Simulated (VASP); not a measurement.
# B4PdRu2 (P3m1) in VASP: notebook, part 2 of 2

VASP 6.6.1. Earlier steps stand in the parts before.

## 4. Relaxation of shape and atoms at fixed volume, PBE (10.56 Å³/atom)

This run uses another cell than the first one, of 10.56 Å³/atom.

Contents of INCAR:

```
SYSTEM = B4PdRu2
ALGO     = Normal         ! electronic algorithm
EDIFF    = 1E-7           ! SCF threshold, eV
EDIFFG   = -0.01          ! ionic threshold
ENCUT    = 500            ! plane-wave cutoff, eV
GGA      = PE             ! functional
GGA_COMPAT= .False.      
IBRION   = 2              ! ionic algorithm
ISIF     = 4              ! what is computed and relaxed
ISMEAR   = 0              ! smearing method
LASPH    = .True.         ! aspherical terms in the spheres
LCHARG   = .False.        ! write CHGCAR
LREAL    = .False.        ! projectors in reciprocal space
LWAVE    = .False.        ! write WAVECAR
NELM     = 120            ! most SCF steps
NELMIN   = 4            
NSW      = 50             ! ionic steps
PREC     = Accurate       ! precision mode
SIGMA    = 0.1            ! smearing width, eV
```

Contents of KPOINTS:

```
k-points
0
Gamma
  12 12 4
  0 0 0
```

Contents of POSCAR:

```
B4PdRu2
1.0
    2.9517830785      0.0000000000      0.0000000000
   -1.4758915393      2.5563191325      0.0000000000
    0.0000000000      0.0000000000      9.7920712656
B Ru Pd
4 2 1
Direct
    0.3333333333      0.6666666667      0.5416642487
    0.6666666667      0.3333333333      0.6095041705
    0.6666666667      0.3333333333      0.1539739518
    0.3333333333      0.6666666667      0.2338326347
    0.6666666667      0.3333333333      0.3831920559
    0.3333333333      0.6666666667      0.0174102167
    0.0000000000      0.0000000000      0.7634227218
```

Potentials or basis: VASP PAW PBE potentials, release 64 (B, Ru_pv, Pd).

Command:

```console
cat potpaw_PBE.64/B/POTCAR potpaw_PBE.64/Ru_pv/POTCAR potpaw_PBE.64/Pd/POTCAR > POTCAR
mpirun -np 1 vasp_std > vasp.out
```

OUTCAR:

```text
SYSTEM = B4PdRu2
   EDIFF = 1E-7
   EDIFFG = -0.01
   ENCUT = 500
   GGA = PE
   IBRION = 2
   ISIF = 4
   ISMEAR = 0
   LASPH = .True.
   LREAL = .False.
   NELM = 120
   NELMIN = 4
   NSW = 50
   PREC = Accurate

 ion  position               nearest neighbor table
   1  0.333  0.667  0.542-   2 1.83   2 1.83   2 1.83   5 2.30   5 2.30   5 2.30   7 2.76   7 2.76
                             7 2.76
   2  0.667  0.333  0.610-   1 1.83   1 1.83   1 1.83   5 2.22   7 2.28   7 2.28   7 2.28
   3  0.667  0.333  0.154-   4 1.88   4 1.88   4 1.88   6 2.17   6 2.17   6 2.17   5 2.24
   4  0.333  0.667  0.234-   3 1.88   3 1.88   3 1.88   6 2.12   5 2.25   5 2.25   5 2.25
   5  0.667  0.333  0.383-   2 2.22   3 2.24   4 2.25   4 2.25   4 2.25   1 2.30   1 2.30   1 2.30

   6  0.333  0.667  0.017-   4 2.12   3 2.17   3 2.17   3 2.17   7 3.01   7 3.01   7 3.01
   7  0.000  0.000  0.763-   2 2.28   2 2.28   2 2.28   1 2.76   1 2.76   1 2.76   6 3.01   6 3.01
                             6 3.01

  LATTYP: Found a hexagonal cell.
 ALAT       =     2.9517830785
 C/A-ratio  =     3.3173410800

  Lattice vectors:

 A1 = (   2.9517830785,   0.0000000000,   0.0000000000)
 A2 = (  -1.4758915393,   2.5563191325,   0.0000000000)
 A3 = (   0.0000000000,   0.0000000000,   9.7920712656)

Analysis of symmetry for initial positions (statically):
=====================================================================
 Subroutine PRICEL returns:
 Original cell was already a primitive cell.

 Routine SETGRP: Setting up the symmetry group for a
 hexagonal supercell.

 Subroutine GETGRP returns: Found  6 space group operations
 (whereof  6 operations were pure point group operations)
 out of a pool of 24 trial point group operations.

The static configuration has the point symmetry C_3v.

Analysis of symmetry for dynamics (positions and initial velocities):
=====================================================================
[... 162 lines left out ...]
 number of electron      49.9999992 magnetization

 Free energy of the ion-electron system (eV)
  ---------------------------------------------------
  ext. energy  EPLUGINS =         0.00000000
  ---------------------------------------------------
  free energy    TOTEN  =       -51.03455343 eV

  energy without entropy =      -51.01957060  energy(sigma->0) =      -51.02706202

------------------------ aborting loop because EDIFF is reached ----------------------------------------

  FORCE on cell =-STRESS in cart. coord.  units (eV):
  Direction    XX          YY          ZZ          XY          YZ          ZX
  --------------------------------------------------------------------------------------
  -------------------------------------------------------------------------------------
  Total       -5.5898548     -5.5898548     -6.3003658      0.0000000      0.0000000      0.0000000
  in kB     -121.2096049   -121.2096049   -136.6162216      0.0000000      0.0000000      0.0000000
  external PRESSURE =    -126.3451438 kB  Pullay stress =       0.0000000 kB
[... 104 lines left out ...]
  FREE ENERGIE OF THE ION-ELECTRON SYSTEM (eV)
  ---------------------------------------------------
  free  energy   TOTEN  =       -51.0389225124 eV

  energy  without entropy=      -51.0245016002  energy(sigma->0) =      -51.03171206

[... ionic steps 4 to 9 ...]

--------------------------------------- Ionic step       10  -------------------------------------------

 number of electron      50.0000003 magnetization

------------------------ aborting loop because EDIFF is reached ----------------------------------------
[... 77 lines left out ...]
--------------------------------------- Ionic step       12  -------------------------------------------

 number of electron      50.0000003 magnetization

 Free energy of the ion-electron system (eV)
  ---------------------------------------------------
  ext. energy  EPLUGINS =         0.00000000
  ---------------------------------------------------
  free energy    TOTEN  =       -51.04170197 eV

  energy without entropy =      -51.02700910  energy(sigma->0) =      -51.03435553

 E-fermi :   9.1313     XC(G=0): -12.7352

 val. band max:        9.1229600551   @ k =   0.0000   0.4167   0.2500
 cond. band min:       9.1620712330   @ k =   0.1667   0.1667   0.5000
 fundamental gap:      0.0391111779
 Fermi energy:         9.1313388732

 k-point     1 :       0.0000    0.0000    0.0000
  band No.  band energies     occupation
      1     -34.5630      2.00000
      2     -33.9883      2.00000
      3     -33.9883      2.00000
      4     -33.8107      2.00000
      5     -33.4132      2.00000
      6     -33.4132      2.00000
[... 781 lines left out ...]
     29      12.1595      0.00000
     30      12.3375      0.00000

 [... further k-points ...]

------------------------ aborting loop because EDIFF is reached ----------------------------------------

  FORCE on cell =-STRESS in cart. coord.  units (eV):
  Direction    XX          YY          ZZ          XY          YZ          ZX
  --------------------------------------------------------------------------------------
  -------------------------------------------------------------------------------------
  Total       -5.2857978     -5.2857978     -5.2843815      0.0000000     -0.0000000      0.0000000
  in kB     -114.6164774   -114.6164774   -114.5857646      0.0000000     -0.0000000      0.0000000
  external PRESSURE =    -114.6062398 kB  Pullay stress =       0.0000000 kB
[... 22 lines left out ...]
  FREE ENERGIE OF THE ION-ELECTRON SYSTEM (eV)
  ---------------------------------------------------
  free  energy   TOTEN  =       -51.0417019667 eV

  energy  without entropy=      -51.0270090989  energy(sigma->0) =      -51.03435553

 reached required accuracy - stopping structural energy minimisation
```

OSZICAR:

```text
N       E                     dE             d eps       ncg     rms          rms(c)
DAV:   1     0.422556638950E+03    0.42256E+03   -0.27553E+04  4212   0.163E+03
[... 114 lines left out ...]
DAV:   1    -0.510417018097E+02   -0.13477E-04   -0.69261E-03  4140   0.840E-01    0.385E-02
DAV:   2    -0.510417250605E+02   -0.23251E-04   -0.45848E-04  4608   0.177E-01    0.364E-02
DAV:   3    -0.510417072650E+02    0.17796E-04   -0.86594E-05  4868   0.978E-02    0.185E-02
DAV:   4    -0.510417032138E+02    0.40513E-05   -0.20820E-05  4828   0.368E-02    0.975E-03
DAV:   5    -0.510417028154E+02    0.39834E-06   -0.10793E-05  4690   0.268E-02    0.861E-03
DAV:   6    -0.510417019496E+02    0.86586E-06   -0.33173E-06  4786   0.167E-02    0.301E-03
DAV:   7    -0.510417019667E+02   -0.17097E-07   -0.20313E-07  2534   0.319E-03
  12 F= -.51041702E+02 E0= -.51034356E+02  d E =-.136381E-04
```

CONTCAR:

```text
B4PdRu2
   1.00000000000000
     2.9512858814548273    0.0000000000161363   -0.0000000000000000
    -1.4756429407634308    2.5558885471877160   -0.0000000000000000
     0.0000000000000000    0.0000000000000000    9.7953708437356113
  B               Ru              Pd
     4     2     1
Direct
     0.3333333332999970    0.6666666667000030    0.5409935018936242
     0.6666666667000030    0.3333333332999970    0.6080701325083407
     0.6666666667000030    0.3333333332999970    0.1550630516597163
     0.3333333332999970    0.6666666667000030    0.2347465752561228
     0.6666666667000030    0.3333333332999970    0.3830392997841037
     0.3333333332999970    0.6666666667000030    0.0201157144790994
     0.0000000000000000    0.0000000000000000    0.7609717245189906

  0.00000000E+00  0.00000000E+00  0.00000000E+00
  0.00000000E+00  0.00000000E+00  0.00000000E+00
  0.00000000E+00  0.00000000E+00  0.00000000E+00
  0.00000000E+00  0.00000000E+00  0.00000000E+00
  0.00000000E+00  0.00000000E+00  0.00000000E+00
  0.00000000E+00  0.00000000E+00  0.00000000E+00
  0.00000000E+00  0.00000000E+00  0.00000000E+00
```

It took 25 min on 1 thread of Oxide Virtual Turin-like, shared host; peak memory 0.26 GiB.

What came out:

| Quantity | Value |
| --- | --- |
| Free energy | -51.0417 eV |
| Energy gained by relaxing | 1.0 meV/atom |
| Ionic steps | 12 |
| Pressure after relaxing | -11.5 GPa |
| Largest force after relaxing | 0.004 eV/Å |
| Band gap on the k mesh | zero (bands 25 and 26 overlap by 1.69 eV) |

Forces in eV/Å, atoms in the order of the input:
```
B    0.000  0.000 -0.002
B    0.000  0.000 -0.004
B    0.000  0.000 -0.001
B    0.000  0.000  0.003
Ru   0.000  0.000  0.000
Ru   0.000  0.000 -0.001
Pd   0.000  0.000  0.004
```

The path:
```tsv
step	energy change (eV)	largest force (eV/Å)	pressure (GPa)	volume (Å³)
1	0.0000	0.3854	-12.63	73.89
2	-0.0040	0.1343	-11.71	73.89
3	-0.0044	0.1155	-11.93	73.89
4	-0.0059	0.0731	-11.77	73.89
5	-0.0069	0.0807	-11.53	73.89
6	-0.0071	0.0319	-11.48	73.89
7	-0.0071	0.0208	-11.49	73.89
8	-0.0071	0.0131	-11.48	73.89
9	-0.0071	0.0101	-11.48	73.89
10	-0.0071	0.0186	-11.47	73.89
11	-0.0071	0.0120	-11.47	73.89
12	-0.0071	0.0042	-11.46	73.89
```

Final structure:
```
B Ru Pd
1.0
     2.95129    0.00000    0.00000
    -1.47564    2.55589    0.00000
     0.00000    0.00000    9.79537
B Ru Pd
4 2 1
Direct
  0.33333 0.66667 0.54099
  0.66667 0.33333 0.60807
  0.66667 0.33333 0.15506
  0.33333 0.66667 0.23475
  0.66667 0.33333 0.38304
  0.33333 0.66667 0.02012
  0.00000 0.00000 0.76097
```

Levels at points of the mesh, in eV from the Fermi level:
| k point | band 23 | band 24 | band 25 | band 26 | band 27 | band 28 |
| --- | --- | --- | --- | --- | --- | --- |
| (0.00, 0.00, 0.00) | -2.00 | -2.00 | -1.05 | -1.05 | 2.04 | 2.04 |
| (0.50, 0.00, 0.00) | -0.36 | 0.09 | 0.39 | 0.62 | 0.76 | 1.16 |
| (0.00, 0.00, 0.50) | -1.92 | -1.68 | -0.99 | -0.99 | 1.97 | 1.97 |
| (0.50, 0.00, 0.50) | -0.61 | -0.07 | 0.34 | 0.61 | 0.76 | 1.53 |

## 5. The runs side by side

```csv
task,cell,k mesh,cutoff (eV),gap on the mesh (eV),pressure (GPa),largest force (eV/Å)
relaxation of shape and atoms at fixed volume,"relaxed from a = 2.988, b = 2.988, c = 9.917 Å, angles 90.0, 90.0, 120.0°, 7 atoms, atomic positions A",12 × 12 × 4,600,none,-16.5,0.01
single point,"a = 2.898, b = 2.898, c = 9.577 Å, angles 90.0, 90.0, 120.0°, 7 atoms, atomic positions B",6 × 6 × 2,500,none,0.0,0.07
relaxation of shape and atoms at fixed volume,"relaxed from a = 2.952, b = 2.952, c = 9.792 Å, angles 90.0, 90.0, 120.0°, 7 atoms, atomic positions C",12 × 12 × 4,500,none,-11.5,-
```

Alike in all rows: level PBE; potentials or basis VASP PAW PBE potentials, release 64 (B, Ru_pv, Pd); no spin polarisation; smearing gaussian 0.1 eV.

Caveats: some runs use coarse meshes.

Absolute energies hang on the potentials; compare differences alone.

The gap in the log of VASP goes by the Fermi energy; the results here count the filled bands.